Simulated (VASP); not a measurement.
Input of a VASP 6.6.1 run:

File INCAR:

```
  PREC = Accurate
  ENCUT = 1300
  EDIFF = 1E-6
  ISMEAR = 0
  SIGMA = 0.05
  LREAL = F
  LASPH = T
  NELM = 120
  ALGO = Normal
  ISIF = 2
  LWAVE = F
  LCHARG = F
  GGA = CA
  NBANDS = 26
  GGA_COMPAT = F
```

File KPOINTS:

```
regular mesh
0
Gamma
  12 12 4
```

Contents of POSCAR:

```
C
1.0
    2.5186290723      0.0000000000      0.0000000000
   -1.2593145361      2.1811967593      0.0000000000
    0.0000000000      0.0000000000      8.0228736867
C
8
Direct
    0.0000000000      0.0000000000      0.0885539126
    0.0000000000      0.0000000000      0.5885539126
    0.0000000000      0.0000000000      0.4114460874
    0.0000000000      0.0000000000      0.9114460874
    0.3333333333      0.6666666667      0.1589518456
    0.6666666667      0.3333333333      0.6589518456
    0.3333333333      0.6666666667      0.3410481544
    0.6666666667      0.3333333333      0.8410481544
```

Potentials or basis: VASP PAW LDA potentials, release 64 (C_h).

Command:

```bash
$ cat potpaw_LDA.64/C_h/POTCAR > POTCAR
$ mpirun -np 1 vasp_std > vasp.out
```

Q: Predict the band gap on the k mesh.

A: 3.64 eV (least direct gap 3.84 eV).

Q: Estimate the largest force.

A: 3.579 eV/Å.

Stress tensor (GPa, compression positive):
```
-14.60   0.00   0.00
  0.00 -14.60   0.00
  0.00   0.00  45.53
```

Caveat: the cell differs from its parent crystal (atoms displaced along a vibrational mode, the cell strained); the stress differs along the axes, from -15 to 46 GPa; forces of over 1 eV/Å act on the atoms, so gaps and moduli don't describe the material at rest. A k mesh can miss the band edges.

Run time: the LDA single point behind this (8 atoms in its input) took 4.7 min of wall time on one MPI rank of Intel Xeon Platinum 8259CL (Skylake/Cascade Lake). The host was shared, so the time is rough.
